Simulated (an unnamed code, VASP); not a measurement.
**Sn in VASP and in the unnamed code**

Contents of INCAR:

```
PREC = Accurate ; ENCUT = 600
EDIFF = 1E-7 ; ISMEAR = 0
SIGMA = 0.1 ; LREAL = False
LASPH = True ; NELM = 60
ALGO = Fast ; ISIF = 3
LWAVE = False ; LCHARG = False
GGA = PE ; IBRION = 2
NSW = 90 ; EDIFFG = -0.04
```

Contents of KPOINTS:

```
regular mesh
0
Gamma
  6 6 4
```

File POSCAR:

```
Sn
1.0
    4.4907167000      0.0000000000      0.0000000000
   -2.2453583500      3.8890747400      0.0000000000
    0.0000000000      0.0000000000      4.9174071400
Sn
3
Direct
    0.0000000000      0.5000000000      0.3333333300
    0.5000000000      0.5000000000      0.6666666700
    0.5000000000      0.0000000000      0.0000000000
```

Input for the unnamed code:

```yaml
crystal:
  lattice:
    - [4.4907167, 0.0, 0.0]
    - [-2.24535835, 3.88907474, 0.0]
    - [0.0, 0.0, 4.91740714]
  atoms:
    - { symbol: Sn, position: [0.0, 0.5, 0.33333333] }
    - { symbol: Sn, position: [0.5, 0.5, 0.66666667] }
    - { symbol: Sn, position: [0.5, 0.0, 0.0] }
basis:
  ecutwfc: 420
kpoints:
  mp_grid: { grid: [6, 6, 4] }
hamiltonian:
  xc: pbe
scf:
  occupations: { method: gaussian, width: 0.1 }
  lower_state_search: "off"
output:
  forces: true
  stress: true
  eigenvalues: true
relax:
  adjacent_minimum: "off"
  f_tol: 0.04
  max_steps: 70
  cell: { stress_tol: 0.4 }
```

Alike in both runs: task relaxation of cell and atoms; functional PBE; k mesh 6 × 6 × 4; occupations gaussian, width 0.1 eV; no spin polarisation.

|  | VASP | unnamed code |
| --- | --- | --- |
| version | VASP 6.6.1 | unnamed code |
| potentials or method | VASP PAW PBE potentials, release 64 (Sn_d), cutoff 600 eV | scalar-relativistic, plane waves, PAW |
| valence electrons in the cell | 42 | 42 |

```csv
,VASP,unnamed code,unnamed code less VASP
"gap on the k mesh at the Fermi level, each at its own relaxed structure (eV)",none,none,-
relaxed volume (Å³/atom),33.02,32.97,-0.043
relaxed length of the cell vector where the two differ most in proportion (Å),5.022,5.065,+0.0423
```

A gap of «none» marks a metal or a gap that the smearing closes.

Noted on VASP's run: the volume moved by over 15 %.

How long it took:

- unnamed code: 16 s of wall time on 1 thread of an Arm Neoverse V2, started by `dft run input.yaml --threads 1 --pin off --max-ram 2560MiB --backend cpu --events-out ev --progress --plain --runs-dir out`.

Each run was timed once on a host shared with other jobs, which can slow it. The unnamed code's time covers its whole relaxation, of 4 steps. The unnamed code was a development build. These times show the scale of the cost.
